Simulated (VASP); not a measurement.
# Ho2O in VASP: notebook

Ho2O is run at these levels: PBE; tasks: single point, relaxation of cell and atoms.

Everything below comes from runs of VASP 6.6.1. Logs are shortened: lines on timing, memory, paths and dates and some standing lists are left out, and cuts for length are marked.

## Step 1: The cell of the first run

Symmetry: I4_1/amd, No. 141, tetragonal system. Conventional cell: a = 8.590 Å, b = 8.590 Å, c = 3.005 Å, α = 90.00°, β = 90.00°, γ = 90.00°. Ho (site symmetry 2/m) has 4 O at 2.43 to 2.85 Å and 6 Ho at 3.01 to 3.13 Å within 3.2 Å. O (site symmetry -4m2) has 8 Ho at 2.43 to 2.85 Å and 2 O at 3.01 Å within 3.2 Å.

The cell was built from a structure type or drawn by symmetry, and may not be a known phase.

## Step 2: Single point, PBE

INCAR

```
PREC = Accurate
ENCUT = 600
EDIFF = 1E-6
ISMEAR = 0
SIGMA = 0.2
LREAL = F
LASPH = T
NELM = 200
ALGO = Normal
ISIF = 2
LWAVE = F
LCHARG = F
GGA = PE
NBANDS = 33
GGA_COMPAT = F
LMAXMIX = 6
```

KPOINTS

```
regular mesh
0
Gamma
  4 4 4
```

POSCAR

```
Ho2O
1.0
   -4.2947713550      4.2947713550      1.5026708987
    4.2947713550     -4.2947713550      1.5026708987
    4.2947713550      4.2947713550     -1.5026708987
Ho O
4 2
Direct
    0.3750000000      0.6249991190      0.7499991190
    0.3749991190      0.1250000000      0.7499991190
    0.8750000000      0.6250008810      0.2500008810
    0.3750008810      0.6250000000      0.2500008810
    0.7500000000      0.2500000000      0.5000000000
    0.0000000000      0.0000000000      0.0000000000
```

Potentials or basis: VASP PAW PBE potentials, release 64 (Ho_3, O), 4f in core.

The run is started by

```sh
$ cat potpaw_PBE.64/Ho_3/POTCAR potpaw_PBE.64/O/POTCAR > POTCAR
$ mpirun -np 1 vasp_std > vasp.out
```

OUTCAR:

```text
PREC = Accurate
   ENCUT = 600
   EDIFF = 1E-6
   ISMEAR = 0
   LREAL = F
   LASPH = T
   NELM = 200
   ISIF = 2
   GGA = PE

 ion  position               nearest neighbor table
   1  0.375  0.625  0.750-   6 2.43   5 2.43   6 2.85   5 2.85   4 3.13   2 3.13   2 3.13   4 3.13
                             2 3.78   4 3.78   4 3.78   2 3.78
   2  0.375  0.125  0.750-   5 2.43   6 2.43   6 2.85   5 2.85   3 3.13   1 3.13   1 3.13   3 3.13
                             1 3.78   3 3.78   3 3.78   1 3.78
   3  0.875  0.625  0.250-   5 2.43   6 2.43   5 2.85   6 2.85   2 3.13   4 3.13   4 3.13   2 3.13
                             4 3.78   2 3.78   4 3.78   2 3.78
   4  0.375  0.625  0.250-   5 2.43   6 2.43   6 2.85   5 2.85   1 3.13   3 3.13   3 3.13   1 3.13
                             1 3.78   3 3.78   3 3.78   1 3.78
   5  0.750  0.250  0.500-   1 2.43   2 2.43   3 2.43   4 2.43   4 2.85   1 2.85   2 2.85   3 2.85

   6  0.000  0.000  0.000-   4 2.43   2 2.43   3 2.43   1 2.43   3 2.85   1 2.85   4 2.85   2 2.85

  LATTYP: Found a body centered tetragonal cell.
 ALAT       =     8.5895427100
 C/A-ratio  =     0.3498837946

  Lattice vectors:

 A1 = (  -4.2947713550,   4.2947713550,   1.5026708987)
 A2 = (   4.2947713550,  -4.2947713550,   1.5026708987)
 A3 = (   4.2947713550,   4.2947713550,  -1.5026708987)

Analysis of symmetry for initial positions (statically):
=====================================================================
 Subroutine PRICEL returns:
 Original cell was already a primitive cell.

 Routine SETGRP: Setting up the symmetry group for a
 body centered tetragonal supercell.

 Subroutine GETGRP returns: Found 16 space group operations
 (whereof  8 operations were pure point group operations)
 out of a pool of 16 trial point group operations.

The static configuration has the point symmetry D_2d.
 The point group associated with its full space group is D_4h.

Analysis of symmetry for dynamics (positions and initial velocities):
=====================================================================
 Subroutine PRICEL returns:
 Original cell was already a primitive cell.

 Routine SETGRP: Setting up the symmetry group for a
 body centered tetragonal supercell.

 Subroutine GETGRP returns: Found 16 space group operations
 (whereof  8 operations were pure point group operations)
 out of a pool of 16 trial point group operations.

The dynamic configuration has the point symmetry D_2d.
 The point group associated with its full space group is D_4h.

 Subroutine INISYM returns: Found 16 space group operations
 (whereof  8 operations are pure point group operations),
 and found     1 'primitive' translations

----------------------------------------------------------------------------------------

                                     Primitive cell

  volume of cell :     110.8674

  direct lattice vectors                    reciprocal lattice vectors
    -4.294771355  4.294771355  1.502670899     0.000000000  0.116420633  0.332740855
     4.294771355 -4.294771355  1.502670899     0.116420633  0.000000000  0.332740855
     4.294771355  4.294771355 -1.502670899     0.116420633  0.116420633  0.000000000

  length of vectors
     6.256847594  6.256847594  6.256847594     0.352519844  0.352519844  0.164643638

  position of ions in fractional coordinates (direct lattice)
     0.375000000  0.624999119  0.749999119
     0.374999119  0.125000000  0.749999119
     0.875000000  0.625000881  0.250000881
     0.375000881  0.625000000  0.250000881
     0.750000000  0.250000000  0.500000000
     0.000000000  0.000000000  0.000000000

  ion indices of the primitive-cell ions
   primitive index   ion index
                 1           1
                 2           2
                 3           3
                 4           4
                 5           5
                 6           6

----------------------------------------------------------------------------------------

 KPOINTS: regular mesh

Automatic generation of k-mesh.
 Grid dimensions read from file:
 generate k-points for:    4    4    4

 Generating k-lattice:

  Cartesian coordinates                     Fractional coordinates (reciprocal lattice)
     0.000000000  0.029105158  0.083185214     0.250000000 -0.000000000  0.000000000
     0.029105158  0.000000000  0.083185214    -0.000000000  0.250000000  0.000000000
     0.029105158  0.029105158  0.000000000     0.000000000  0.000000000  0.250000000

  Length of vectors
     0.088129961  0.088129961  0.041160910

  Shift w.r.t. Gamma in fractional coordinates (k-lattice)
     0.000000000  0.000000000  0.000000000

 Subroutine IBZKPT returns following result:
 ===========================================

 Found     13 irreducible k-points:

 Following reciprocal coordinates:
            Coordinates               Weight
  0.000000  0.000000  0.000000      1.000000
  0.250000  0.000000 -0.000000      8.000000
  0.500000  0.000000 -0.000000      4.000000
  0.250000  0.250000 -0.000000      8.000000
  0.500000  0.250000 -0.000000     16.000000
 -0.250000  0.250000  0.000000      4.000000
  0.500000  0.500000 -0.000000      2.000000
  0.250000  0.250000  0.250000      2.000000
 -0.250000  0.250000  0.250000      4.000000
  0.500000  0.500000  0.250000      4.000000
 -0.250000  0.500000  0.250000      8.000000
 -0.250000 -0.250000  0.250000      2.000000
  0.500000  0.500000  0.500000      1.000000
   k-points           NKPTS =     13   k-points in BZ     NKDIM =     13   number of bands    NBANDS=     33
   number of dos      NEDOS =    301   number of ions     NIONS =      6
   total plane-waves  NPLWV = 125000
   dimension x,y,z NGX =    50 NGY =   50 NGZ =   50
   dimension x,y,z NGXF=   100 NGYF=  100 NGZF=  100
   ions per type =               4   2
   NGX,Y,Z   is equivalent  to a cutoff of  13.29, 13.29, 13.29 a.u.
   NGXF,Y,Z  is equivalent  to a cutoff of  26.57, 26.57, 26.57 a.u.
 SYSTEM =  unknown system
   PREC   = accura    normal or accurate (medium, high low for compatibility)
   ISTART =      0    job   : 0-new  1-cont  2-samecut
   ICHARG =      2    charge: 1-file 2-atom 10-const
   ISPIN  =      1    spin polarized calculation?
   LNONCOLLINEAR =      F non collinear calculations
   LSORBIT =      F    spin-orbit coupling
   LASPH  =      T    aspherical Exc in radial PAW
   ENCUT  =  600.0 eV  44.10 Ry    6.64 a.u.  12.50 12.50 12.50*2*pi/ulx,y,z
   NELM   =    200;   NELMIN=  2; NELMDL= -5     # of ELM steps
   EDIFF  = 0.1E-05   stopping-criterion for ELM
   LREAL  =      F    real-space projection
   EDIFFG = 0.1E-04   stopping-criterion for IOM
   NSW    =      0    number of steps for IOM
   IBRION =     -1    ionic relax: 0-MD 1-quasi-New 2-CG
   NFREE  =      0    steps in history (QN), initial steepest desc. (CG)
   ISIF   =      2    stress and relaxation
   ISYM   =      2    0-nonsym 1-usesym 2-fastsym
   POTIM  = 0.5000    time-step for ionic-motion
   TEBEG  =    0.0;   TEEND  =   0.0 temperature during run
   PSTRESS=    0.0 pullay stress
   NELECT =      48.0000    total number of electrons
   NUPDOWN=      -1.0000    fix difference up-down
   EMIN   =  10.00;   EMAX   =-10.00  energy-range for DOS
   EFERMI =   0.00;   METHOD = LEGACY
   ISMEAR =     0;   SIGMA  =   0.20  broadening in eV -4-tet -1-fermi 0-gaus
   EFERMI_NEDOS =   21; number of points for ismear=-14 and -15
   IALGO  =     38    algorithm
   IMIX   =      4    mixing-type and parameters
     AMIX     =   0.40;   BMIX     =  1.00
     AMIX_MAG =   1.60;   BMIX_MAG =  1.00
  volume/ion in A,a.u.               =      18.48       124.70
  Fermi-wavevector in a.u.,A,eV,Ry     =   1.238475  2.340378 20.868894  1.533820
  Thomas-Fermi vector in A             =   2.372999
   LORBIT       =      0    0 simple, 1 ext, 2 COOP (PROOUT), +10 PAW based schemes
   GGA     = PE    functional components
   LHFCALC =     F    Hartree Fock is set to
   AEXX    =    0.0000 exact exchange contribution
   IVDW    =     0    specifies the selected vdW correction
   LEPSILON=     F    determine dielectric tensor
   LRPA    =     F    only Hartree local field effects (RPA)
 non-spin polarized calculation
 Gauss-broadening in eV      SIGMA  =   0.20
  energy-cutoff  :      600.00
  volume of cell :      110.87
 maximum number of plane-waves:      3719
 NGX is ok and might be reduce to    50
   NGX = 25   NGY = 25   NGZ = 25

 number of electron      47.9999990 magnetization

 Free energy of the ion-electron system (eV)
  ---------------------------------------------------
  ext. energy  EPLUGINS =         0.00000000
  ---------------------------------------------------
  free energy    TOTEN  =       -35.31259055 eV

  energy without entropy =      -35.20276128  energy(sigma->0) =      -35.25767591

 E-fermi :   4.8862     XC(G=0): -11.0230

 val. band max:        4.8366780230   @ k =   0.5000   0.5000   0.2500
 cond. band min:       4.9112149888   @ k =  -0.2500  -0.2500   0.2500
 fundamental gap:      0.0745369658
 Fermi energy:         4.8862045911

 k-point     1 :       0.0000    0.0000    0.0000
  band No.  band energies     occupation
      1     -20.4509      2.00000
      2     -19.7896      2.00000
      3     -19.7896      2.00000
      4     -19.7868      2.00000
      5     -18.8637      2.00000
      6     -18.8514      2.00000
[... 25 lines left out ...]
     32       8.9965      0.00000
     33      10.1527      0.00000

 k-point     2 :       0.2500    0.0000   -0.0000
  band No.  band energies     occupation
      1     -20.1256      2.00000
      2     -19.6819      2.00000
      3     -19.6685      2.00000
      4     -19.5607      2.00000
      5     -19.4683      2.00000
      6     -19.3268      2.00000
[... 25 lines left out ...]
     32       7.9405      0.00000
     33       8.0954      0.00000

 k-point     3 :       0.5000    0.0000   -0.0000
  band No.  band energies     occupation
      1     -20.1847      2.00000
      2     -20.0492      2.00000
      3     -20.0062      2.00000
      4     -19.9957      2.00000
      5     -19.4792      2.00000
      6     -19.4447      2.00000
[... 25 lines left out ...]
     32       7.6320      0.00000
     33       8.7569      0.00000

 k-point     4 :       0.2500    0.2500   -0.0000
  band No.  band energies     occupation
      1     -20.1792      2.00000
      2     -20.0453      2.00000
      3     -20.0215      2.00000
      4     -19.9840      2.00000
      5     -19.4864      2.00000
      6     -19.4214      2.00000
[... 25 lines left out ...]
     32       8.3021      0.00000
     33       8.4539      0.00000

 k-point     5 :       0.5000    0.2500   -0.0000
  band No.  band energies     occupation
      1     -19.9705      2.00000
      2     -19.7695      2.00000
      3     -19.5514      2.00000
      4     -19.4947      2.00000
      5     -19.4054      2.00000
      6     -19.2997      2.00000
[... 208 lines left out ...]
 k-point    11 :      -0.2500    0.5000    0.2500
  band No.  band energies     occupation
      1     -19.8358      2.00000
      2     -19.6985      2.00000
      3     -19.5509      2.00000
      4     -19.4108      2.00000
      5     -19.3857      2.00000
      6     -19.2917      2.00000
[... 25 lines left out ...]
     32       7.8143      0.00000
     33       7.8682      0.00000

 k-point    12 :      -0.2500   -0.2500    0.2500
  band No.  band energies     occupation
      1     -20.1975      2.00000
      2     -20.0254      2.00000
      3     -20.0013      2.00000
      4     -20.0013      2.00000
      5     -19.5172      2.00000
      6     -19.3710      2.00000
[... 25 lines left out ...]
     32       8.7429      0.00000
     33       9.0988      0.00000

 k-point    13 :       0.5000    0.5000    0.5000
  band No.  band energies     occupation
      1     -19.7469      2.00000
      2     -19.7469      2.00000
      3     -19.4564      2.00000
      4     -19.4564      2.00000
      5     -19.2466      2.00000
      6     -19.2466      2.00000
[... 25 lines left out ...]
     32       7.6170      0.00000
     33       7.8411      0.00000

------------------------ aborting loop because EDIFF is reached ----------------------------------------

  FORCE on cell =-STRESS in cart. coord.  units (eV):
  Direction    XX          YY          ZZ          XY          YZ          ZX
  --------------------------------------------------------------------------------------
  -------------------------------------------------------------------------------------
  Total        0.3389412      0.3389412      0.4572024      0.0000000      0.0000000      0.0000000
  in kB        4.8981372      4.8981372      6.6071648      0.0000000      0.0000000      0.0000000
  external PRESSURE =       5.4678130 kB  Pullay stress =       0.0000000 kB

 VOLUME and BASIS-vectors are now :
 -----------------------------------------------------------------------------
  energy-cutoff  :      600.00
  volume of cell :      110.87
      direct lattice vectors                 reciprocal lattice vectors
    -4.294771355  4.294771355  1.502670899     0.000000000  0.116420633  0.332740855
     4.294771355 -4.294771355  1.502670899     0.116420633  0.000000000  0.332740855
     4.294771355  4.294771355 -1.502670899     0.116420633  0.116420633  0.000000000

 POSITION                                       TOTAL-FORCE (eV/Angst)
 -----------------------------------------------------------------------------------
      4.29476      2.14739      0.37567         0.000000     -0.000000     -0.000000
      2.14739      4.29476     -0.37567        -0.000000      0.000000     -0.000000
      0.00001      2.14739      1.87834         0.000000     -0.000000     -0.000000
      2.14739      0.00001      1.12700        -0.000000      0.000000     -0.000000
      0.00000      4.29477      0.75134        -0.000000     -0.000000      0.000000
      0.00000      0.00000      0.00000        -0.000000     -0.000000     -0.000000
 -----------------------------------------------------------------------------------
    total drift:                                0.000000     -0.000000      0.000000

  FREE ENERGIE OF THE ION-ELECTRON SYSTEM (eV)
  ---------------------------------------------------
  free  energy   TOTEN  =       -35.3125905456 eV

  energy  without entropy=      -35.2027612752  energy(sigma->0) =      -35.25767591
```

It took 91 s on 1 thread of Intel Xeon Platinum 8488C (Sapphire Rapids), shared host; peak memory 0.34 GiB.

Results:

* Free energy: -35.3126 eV
* Pressure: 0.5 GPa
* Band gap on the k mesh: zero (bands 24 and 25 overlap by 0.74 eV)

Stress tensor (GPa, compression positive):
```
0.49 0.00 0.00
0.00 0.49 0.00
0.00 0.00 0.66
```

Levels at points of the mesh, in eV from the Fermi level:
| k point | band 21 | band 22 | band 23 | band 24 | band 25 | band 26 | band 27 | band 28 |
| --- | --- | --- | --- | --- | --- | --- | --- | --- |
| (0.00, 0.00, 0.00) | -3.84 | -0.97 | -0.66 | -0.66 | -0.50 | -0.41 | 0.28 | 0.28 |
| (0.50, 0.00, 0.00) | -1.99 | -1.41 | -0.53 | -0.25 | 1.08 | 1.21 | 1.51 | 1.90 |
| (0.50, 0.50, 0.00) | -2.54 | -2.54 | -0.37 | -0.37 | -0.25 | -0.25 | 0.27 | 0.27 |
| (0.50, 0.50, 0.50) | -1.95 | -1.95 | -1.15 | -1.15 | 0.06 | 0.06 | 1.08 | 1.08 |

Caveat: the k points lie up to 0.55 Å⁻¹ apart, too coarse for converged energies and pressures of a metal; spin-orbit coupling is left out, which moves the levels of the heavy elements; the 4f electrons are frozen in the core, so they carry no moment and show no levels; the run has no spin polarisation. Spin polarisation is off, so any magnetic state and its effect on volume and gap are missing.

(Part 1 of 2 ends here.)
